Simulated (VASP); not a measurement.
# Pt in VASP: single point with PBE

Aim: the single point of Pt with PBE.

Everything below comes from runs of VASP 6.6.1. Logs are shortened: lines on timing, memory, paths and dates and some standing lists are left out, and cuts for length are marked.

**1. The cell of the first run**

The cell holds a slab with vacuum, 3 atoms: a = 2.807 Å, b = 2.807 Å, c = 19.351 Å, α = 90.00°, β = 90.00°, γ = 90.00°.

**2. Single point, PBE**

Contents of INCAR:

```
SYSTEM = Pt
ALGO = Normal ; DIPOL = 0.5 0.5 0.306
EDIFF = 1E-6 ; ENCUT = 400
GGA = PE ; GGA_COMPAT = .FALSE.
IDIPOL = 3 ; ISIF = 2
ISMEAR = 0 ; LASPH = .TRUE.
LCHARG = .FALSE. ; LDIPOL = .TRUE.
LREAL = .FALSE. ; LWAVE = .FALSE.
NBANDS = 22 ; NELM = 120
NELMDL = -8 ; PREC = Accurate
SIGMA = 0.1
```

Contents of KPOINTS:

```
k-points
0
G
  9 9 1
  0 0 0
```

Contents of POSCAR:

```
Pt
1.0
    2.8071640668      0.0000000000      0.0000000000
    0.0000000000      2.8071640668      0.0000000000
    0.0000000000      0.0000000000     19.3513900635
Pt
3
Direct
    0.5000000000      0.5000000000      0.2067034971
    0.0000000000      0.0000000000      0.3062505493
    0.5000000000      0.5000000000      0.4057274458
```

Potentials or basis: VASP PAW PBE potentials, release 64 (Pt).

On the command line:

```bash
> cat potpaw_PBE.64/Pt/POTCAR > POTCAR
> mpirun -np 1 vasp_std > vasp.out
```

OUTCAR:

```text
SYSTEM = Pt
   EDIFF = 1E-6
   ENCUT = 400
   GGA = PE
   ISIF = 2
   ISMEAR = 0
   LASPH = .TRUE.
   LREAL = .FALSE.
   NELM = 120
   NELMDL = -8
   PREC = Accurate

 ion  position               nearest neighbor table
   1  0.500  0.500  0.207-   2 2.77   2 2.77   2 2.77   2 2.77
   2  0.000  0.000  0.306-   3 2.77   3 2.77   3 2.77   3 2.77   1 2.77   1 2.77   1 2.77   1 2.77

   3  0.500  0.500  0.406-   2 2.77   2 2.77   2 2.77   2 2.77

  LATTYP: Found a simple tetragonal cell.
 ALAT       =     2.8071640668
 C/A-ratio  =     6.8935728739

  Lattice vectors:

 A1 = (   2.8071640668,   0.0000000000,   0.0000000000)
 A2 = (   0.0000000000,   2.8071640668,   0.0000000000)
 A3 = (   0.0000000000,   0.0000000000,  19.3513900635)

Analysis of symmetry for initial positions (statically):
=====================================================================
 Subroutine PRICEL returns:
 Original cell was already a primitive cell.

 Routine SETGRP: Setting up the symmetry group for a
 simple tetragonal supercell.

 Subroutine GETGRP returns: Found  8 space group operations
 (whereof  8 operations were pure point group operations)
 out of a pool of 16 trial point group operations.

The static configuration has the point symmetry C_4v.

Analysis of symmetry for dynamics (positions and initial velocities):
=====================================================================
 Subroutine PRICEL returns:
 Original cell was already a primitive cell.

 Routine SETGRP: Setting up the symmetry group for a
 simple tetragonal supercell.

 Subroutine GETGRP returns: Found  8 space group operations
 (whereof  8 operations were pure point group operations)
 out of a pool of 16 trial point group operations.

The dynamic configuration has the point symmetry C_4v.

 Subroutine INISYM returns: Found  8 space group operations
 (whereof  8 operations are pure point group operations),
 and found     1 'primitive' translations

----------------------------------------------------------------------------------------

                                     Primitive cell

  volume of cell :     152.4922

  direct lattice vectors                    reciprocal lattice vectors
     2.807164067  0.000000000  0.000000000     0.356231405  0.000000000  0.000000000
     0.000000000  2.807164067  0.000000000     0.000000000  0.356231405  0.000000000
     0.000000000  0.000000000 19.351390063     0.000000000  0.000000000  0.051675874

  length of vectors
     2.807164067  2.807164067 19.351390063     0.356231405  0.356231405  0.051675874

  position of ions in fractional coordinates (direct lattice)
     0.500000000  0.500000000  0.206703497
     0.000000000  0.000000000  0.306250549
     0.500000000  0.500000000  0.405727446

  ion indices of the primitive-cell ions
   primitive index   ion index
                 1           1
                 2           2
                 3           3

----------------------------------------------------------------------------------------

 KPOINTS: k-points

Automatic generation of k-mesh.
 Grid dimensions read from file:
 generate k-points for:    9    9    1

 Generating k-lattice:

  Cartesian coordinates                     Fractional coordinates (reciprocal lattice)
     0.039581267  0.000000000  0.000000000     0.111111111  0.000000000  0.000000000
     0.000000000  0.039581267  0.000000000     0.000000000  0.111111111  0.000000000
     0.000000000  0.000000000  0.051675874     0.000000000  0.000000000  1.000000000

  Length of vectors
     0.039581267  0.039581267  0.051675874

  Shift w.r.t. Gamma in fractional coordinates (k-lattice)
     0.000000000  0.000000000  0.000000000

 Subroutine IBZKPT returns following result:
 ===========================================

 Found     15 irreducible k-points:

 Following reciprocal coordinates:
            Coordinates               Weight
  0.000000  0.000000  0.000000      1.000000
  0.111111  0.000000  0.000000      4.000000
  0.222222  0.000000  0.000000      4.000000
  0.333333  0.000000  0.000000      4.000000
  0.444444  0.000000  0.000000      4.000000
  0.111111  0.111111  0.000000      4.000000
  0.222222  0.111111  0.000000      8.000000
  0.333333  0.111111  0.000000      8.000000
  0.444444  0.111111  0.000000      8.000000
  0.222222  0.222222  0.000000      4.000000
  0.333333  0.222222  0.000000      8.000000
  0.444444  0.222222  0.000000      8.000000
  0.333333  0.333333  0.000000      4.000000
  0.444444  0.333333  0.000000      8.000000
  0.444444  0.444444  0.000000      4.000000
   k-points           NKPTS =     15   k-points in BZ     NKDIM =     15   number of bands    NBANDS=     22
   number of dos      NEDOS =    301   number of ions     NIONS =      3
   total plane-waves  NPLWV =  40824
   dimension x,y,z NGX =    18 NGY =   18 NGZ =  126
   dimension x,y,z NGXF=    36 NGYF=   36 NGZF=  252
   ions per type =               3
   NGX,Y,Z   is equivalent  to a cutoff of  10.66, 10.66, 10.82 a.u.
   NGXF,Y,Z  is equivalent  to a cutoff of  21.32, 21.32, 21.65 a.u.
 SYSTEM =  Pt
   PREC   = accura    normal or accurate (medium, high low for compatibility)
   ISTART =      0    job   : 0-new  1-cont  2-samecut
   ICHARG =      2    charge: 1-file 2-atom 10-const
   ISPIN  =      1    spin polarized calculation?
   LNONCOLLINEAR =      F non collinear calculations
   LSORBIT =      F    spin-orbit coupling
   LASPH  =      T    aspherical Exc in radial PAW
   ENCUT  =  400.0 eV  29.40 Ry    5.42 a.u.   4.58  4.58 31.56*2*pi/ulx,y,z
   NELM   =    120;   NELMIN=  2; NELMDL= -8     # of ELM steps
   EDIFF  = 0.1E-05   stopping-criterion for ELM
   LREAL  =      F    real-space projection
   EDIFFG = 0.1E-04   stopping-criterion for IOM
   NSW    =      0    number of steps for IOM
   IBRION =     -1    ionic relax: 0-MD 1-quasi-New 2-CG
   NFREE  =      0    steps in history (QN), initial steepest desc. (CG)
   ISIF   =      2    stress and relaxation
   ISYM   =      2    0-nonsym 1-usesym 2-fastsym
   POTIM  = 0.5000    time-step for ionic-motion
   TEBEG  =    0.0;   TEEND  =   0.0 temperature during run
   PSTRESS=    0.0 pullay stress
   NELECT =      30.0000    total number of electrons
   NUPDOWN=      -1.0000    fix difference up-down
   EMIN   =  10.00;   EMAX   =-10.00  energy-range for DOS
   EFERMI =   0.00;   METHOD = LEGACY
   ISMEAR =     0;   SIGMA  =   0.10  broadening in eV -4-tet -1-fermi 0-gaus
   EFERMI_NEDOS =   21; number of points for ismear=-14 and -15
   IALGO  =     38    algorithm
   IMIX   =      4    mixing-type and parameters
     AMIX     =   0.40;   BMIX     =  1.00
     AMIX_MAG =   1.60;   BMIX_MAG =  1.00
  volume/ion in A,a.u.               =      50.83       343.02
  Fermi-wavevector in a.u.,A,eV,Ry     =   0.952137  1.799278 12.334557  0.906564
  Thomas-Fermi vector in A             =   2.080672
   LORBIT       =      0    0 simple, 1 ext, 2 COOP (PROOUT), +10 PAW based schemes
   GGA     = PE    functional components
   LHFCALC =     F    Hartree Fock is set to
   AEXX    =    0.0000 exact exchange contribution
   IVDW    =     0    specifies the selected vdW correction
   LEPSILON=     F    determine dielectric tensor
   LRPA    =     F    only Hartree local field effects (RPA)
 non-spin polarized calculation
 Gauss-broadening in eV      SIGMA  =   0.10
  energy-cutoff  :      400.00
  volume of cell :      152.49
 maximum number of plane-waves:      2819
   NGX =  9   NGY =  9   NGZ = 63

 dipolmoment           0.000000      0.000000      0.000207 electrons x Angstroem

 number of electron      29.9999996 magnetization

 dipolmoment           0.000000      0.000000     -0.000009 electrons x Angstroem

 Free energy of the ion-electron system (eV)
  ---------------------------------------------------
  ext. energy  EPLUGINS =         0.00000000
  ---------------------------------------------------
  free energy    TOTEN  =       -16.52509510 eV

  energy without entropy =      -16.49678185  energy(sigma->0) =      -16.51093848

 E-fermi :  -0.7432     XC(G=0):  -5.0507

 val. band max:       -0.7614605411   @ k =   0.3333   0.0000   0.0000
 cond. band min:      -0.7127015644   @ k =   0.3333   0.2222   0.0000
 fundamental gap:      0.0487589767
 Fermi energy:        -0.7431878580

 k-point     1 :       0.0000    0.0000    0.0000
  band No.  band energies     occupation
      1      -9.5372      2.00000
      2      -7.0321      2.00000
      3      -6.8954      2.00000
      4      -6.6057      2.00000
      5      -5.2998      2.00000
      6      -4.3678      2.00000
[... 14 lines left out ...]
     21       5.2116      0.00000
     22       5.9213      0.00000

 k-point     2 :       0.1111    0.0000    0.0000
  band No.  band energies     occupation
      1      -9.2434      2.00000
      2      -6.8158      2.00000
      3      -6.6970      2.00000
      4      -6.3889      2.00000
      5      -5.1703      2.00000
      6      -4.2248      2.00000
[... 14 lines left out ...]
     21       5.4945      0.00000
     22       6.1349      0.00000

 k-point     3 :       0.2222    0.0000    0.0000
  band No.  band energies     occupation
      1      -8.4775      2.00000
      2      -6.5896      2.00000
      3      -6.3806      2.00000
      4      -5.6418      2.00000
      5      -4.5133      2.00000
      6      -4.0583      2.00000
[... 14 lines left out ...]
     21       6.3215      0.00000
     22       6.6634      0.00000

 k-point     4 :       0.3333    0.0000    0.0000
  band No.  band energies     occupation
      1      -7.6272      2.00000
      2      -6.7242      2.00000
      3      -5.9910      2.00000
      4      -4.8828      2.00000
      5      -4.2129      2.00000
      6      -3.7433      2.00000
[... 14 lines left out ...]
     21       6.7467      0.00000
     22       6.9350      0.00000

 k-point     5 :       0.4444    0.0000    0.0000
  band No.  band energies     occupation
      1      -7.1918      2.00000
      2      -6.8930      2.00000
      3      -5.5667      2.00000
      4      -4.5650      2.00000
      5      -4.2778      2.00000
      6      -3.9261      2.00000
[... 14 lines left out ...]
     21       7.6578      0.00000
     22       7.6734      0.00000

 k-point     6 :       0.1111    0.1111    0.0000
  band No.  band energies     occupation
      1      -8.9487      2.00000
      2      -6.5549      2.00000
      3      -6.4198      2.00000
      4      -6.2555      2.00000
      5      -5.1482      2.00000
      6      -4.0767      2.00000
[... 14 lines left out ...]
     21       5.7800      0.00000
     22       6.3460      0.00000

 k-point     7 :       0.2222    0.1111    0.0000
  band No.  band energies     occupation
      1      -8.1843      2.00000
      2      -6.2805      2.00000
      3      -6.0705      2.00000
      4      -5.5801      2.00000
      5      -4.7908      2.00000
      6      -4.0161      2.00000
[... 99 lines left out ...]
      6      -4.1438      2.00000
[... 14 lines left out ...]
     21       7.6329      0.00000
     22       8.0529      0.00000

 k-point    12 :       0.4444    0.2222    0.0000
  band No.  band energies     occupation
      1      -6.3648      2.00000
      2      -6.3110      2.00000
      3      -5.7293      2.00000
      4      -5.4121      2.00000
      5      -4.9188      2.00000
      6      -4.2104      2.00000
[... 14 lines left out ...]
     21       7.7893      0.00000
     22       8.1976      0.00000

 k-point    13 :       0.3333    0.3333    0.0000
  band No.  band energies     occupation
      1      -6.3882      2.00000
      2      -5.9274      2.00000
      3      -5.9201      2.00000
      4      -5.8962      2.00000
      5      -4.5809      2.00000
      6      -4.4041      2.00000
[... 14 lines left out ...]
     21       8.1578      0.00000
     22       9.1722      0.00000

 k-point    14 :       0.4444    0.3333    0.0000
  band No.  band energies     occupation
      1      -6.4410      2.00000
      2      -6.2482      2.00000
      3      -6.1769      2.00000
      4      -5.9750      2.00000
      5      -4.8819      2.00000
      6      -4.5959      2.00000
[... 14 lines left out ...]
     21       8.1699      0.00000
     22       8.9023      0.00000

 k-point    15 :       0.4444    0.4444    0.0000
  band No.  band energies     occupation
      1      -6.7855      2.00000
      2      -6.4026      2.00000
      3      -6.2909      2.00000
      4      -6.2870      2.00000
      5      -5.2773      2.00000
      6      -4.1834      2.00000
[... 14 lines left out ...]
     21       8.2272      0.00000
     22       8.2908      0.00000

------------------------ aborting loop because EDIFF is reached ----------------------------------------

 vacuum level on the upper side and lower side of the slab       (xc-potential included)        -0.180        -0.183

  FORCE on cell =-STRESS in cart. coord.  units (eV):
  Direction    XX          YY          ZZ          XY          YZ          ZX
  --------------------------------------------------------------------------------------
  -------------------------------------------------------------------------------------
  Total       -3.2903338     -3.2903338     -0.2539899      0.0000000      0.0000000     -0.0000000
  in kB      -34.5702710    -34.5702710     -2.6685740      0.0000000      0.0000000     -0.0000000
  external PRESSURE =     -23.9363720 kB  Pullay stress =       0.0000000 kB

 VOLUME and BASIS-vectors are now :
 -----------------------------------------------------------------------------
  energy-cutoff  :      400.00
  volume of cell :      152.49
      direct lattice vectors                 reciprocal lattice vectors
     2.807164067  0.000000000  0.000000000     0.356231405  0.000000000  0.000000000
     0.000000000  2.807164067  0.000000000     0.000000000  0.356231405  0.000000000
     0.000000000  0.000000000 19.351390063     0.000000000  0.000000000  0.051675874

 POSITION                                       TOTAL-FORCE (eV/Angst)
 -----------------------------------------------------------------------------------
      1.40358      1.40358      4.00000         0.000000      0.000000      0.059859
      0.00000      0.00000      5.92637         0.000000     -0.000000     -0.008895
      1.40358      1.40358      7.85139         0.000000      0.000000     -0.050964
 -----------------------------------------------------------------------------------
    total drift:                                0.000000      0.000000      0.000803

  FREE ENERGIE OF THE ION-ELECTRON SYSTEM (eV)
  ---------------------------------------------------
  free  energy   TOTEN  =       -16.5250951010 eV

  energy  without entropy=      -16.4967818513  energy(sigma->0) =      -16.51093848

 vacuum level on the upper side and lower side of the slab         4.787         4.786
```

It took 46 s on 1 thread of Intel Xeon 8481C, shared host; peak memory 0.2 GiB.

What came out:

| Item | Value |
| --- | --- |
| Free energy | -16.5251 eV |
| Largest force | 0.060 eV/Å |
| Band gap on the k mesh | zero (bands 15 and 16 overlap by 0.92 eV) |

Forces in eV/Å, atoms in the order of the input:
```
Pt   0.000  0.000  0.060
Pt   0.000  0.000 -0.009
Pt   0.000  0.000 -0.051
```

Caveat: spin-orbit coupling is left out, which moves the levels of the heavy elements.

The gap in the log of VASP goes by the Fermi energy; the results here count the filled bands.